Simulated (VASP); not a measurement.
Input of a VASP 6.6.1 run:

Contents of POSCAR:

```
AlP
1.0
    0.0000000000      2.7392607946      2.7392607946
    2.7392607946      0.0000000000      2.7392607946
    2.7392607946      2.7392607946      0.0000000000
Al P
1 1
Direct
    0.0000000000      0.0000000000      0.0000000000
    0.2500000000      0.2500000000      0.2500000000
```

The input INCAR.step1:

```
SYSTEM = AlP
  PREC = Accurate
  ENCUT = 500
  EDIFF = 1E-8
  ISMEAR = 0
  SIGMA = 0.01
  LREAL = .FALSE.
  LASPH = .TRUE.
  NELM = 80
  ALGO = Normal
  LWAVE = .TRUE.
  LCHARG = .FALSE.
  METAGGA = R2SCAN
  LMIXTAU = .TRUE.
```

File INCAR.step2:

```
SYSTEM = AlP
  PREC = Accurate
  ENCUT = 500
  EDIFF = 1E-8
  ISMEAR = 0
  SIGMA = 0.01
  LREAL = .FALSE.
  LASPH = .TRUE.
  NELM = 1
  ALGO = Exact
  LWAVE = .TRUE.
  LCHARG = .FALSE.
  METAGGA = R2SCAN
  LMIXTAU = .TRUE.
  NBANDS = 111
  LOPTICS = .TRUE.
  ISTART = 1
```

The input INCAR.step3:

```
SYSTEM = AlP
  PREC = Accurate
  ENCUT = 500
  EDIFF = 1E-8
  ISMEAR = 0
  SIGMA = 0.01
  LREAL = .FALSE.
  LASPH = .TRUE.
  ALGO = EVGW0
  LWAVE = .FALSE.
  LCHARG = .FALSE.
  METAGGA = R2SCAN
  LMIXTAU = .TRUE.
  NELMGW = 1
  NBANDS = 111
  ENCUTGW = 60.0
  NOMEGA = 48
  PRECFOCK = Fast
  ISTART = 1
  NBANDSGW = 12
```

KPOINTS

```
Automatic mesh
0
G
  4 4 4
  0 0 0
```

Potentials or basis: VASP PAW PBE potentials, release 64 (Al_GW, P_GW).

The run is started by

```sh
$ cat potpaw_PBE.64/Al_GW/POTCAR potpaw_PBE.64/P_GW/POTCAR > POTCAR
$ cp INCAR.step1 INCAR
$ mpirun -np 1 vasp_std > vasp.out
$ cp INCAR.step2 INCAR
$ mpirun -np 1 vasp_std > vasp.out
$ cp INCAR.step3 INCAR
$ mpirun -np 1 vasp_std > vasp.out
```

Question: Estimate the quasiparticle gap.

Answer: 2.25 eV.

Question: Estimate the least direct quasiparticle gap.

Answer: 4.30 eV.

Question: What does it give for the band gap on the k mesh, mean-field level?

Answer: 1.91 eV, indirect (least direct gap 3.89 eV).

Caveat: the k points lie up to 0.50 Å⁻¹ apart; bands, screening cutoff and mesh are small and nothing is extrapolated, so the quasiparticle values aren't converged. A k mesh can miss the band edges.

The VASP run behind this (2 atoms in its input) took 92 s of wall time on one MPI rank of Intel Xeon 6975P-C. The host was shared with other jobs.
